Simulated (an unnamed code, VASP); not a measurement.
**One calculation of K, two programs**

```xyz
6
Lattice="0.2277 -4.6472 -0.6543 0.9959 1.0040 -6.5387 14.4684 -0.6642 1.9893" Properties=species:S:1:pos:R:3 pbc="T T T"
K    10.7867   -1.4187   -0.3635
K     1.4703   -0.9670   -1.6381
K     6.1285   -1.1928   -1.0008
K    13.7288   -3.3538   -3.6427
K     4.4124   -2.9021   -4.9174
K     9.0706   -3.1280   -4.2800
```

Alike in both runs: task single point; functional PBE; k mesh 13 × 9 × 5; occupations gaussian, width 0.15 eV; no spin polarisation.

```csv
,VASP,unnamed code
version,VASP 6.6.1,unnamed code
potentials or method,"VASP PAW PBE potentials, release 64 (K_sv), cutoff 500 eV","scalar-relativistic, plane waves, PAW"
valence electrons in the cell,54,54
```

```tsv
	VASP	unnamed code	unnamed code less VASP
gap on the k mesh at the Fermi level (eV)	none	none	-
pressure (GPa)	-0.1	-0.1	+0.01
traceless stress, the component that is largest in VASP (GPa)	-0.07	-0.07	0.000
rms of the force components (eV/Å)	0.028	0.028	0.0000
```

Atom by atom the forces differ by 0.000 eV/Å (rms over components). A gap of «none» marks a metal or a gap that the smearing closes. With one functional, cell and mesh, what is left measures potentials, basis and numerics.

How long it took:

- unnamed code: 114 s of wall time on 2 threads of an Arm Neoverse V1, started by `dft run input.yaml --threads 2 --pin off --max-ram 5120MiB --backend cpu --events-out ev --progress --plain --runs-dir out`.

Each time is that of a single run on a shared host, so it is rough. A run may also have computed things that aren't shown. The unnamed code was a development build. These times show the scale of the cost.
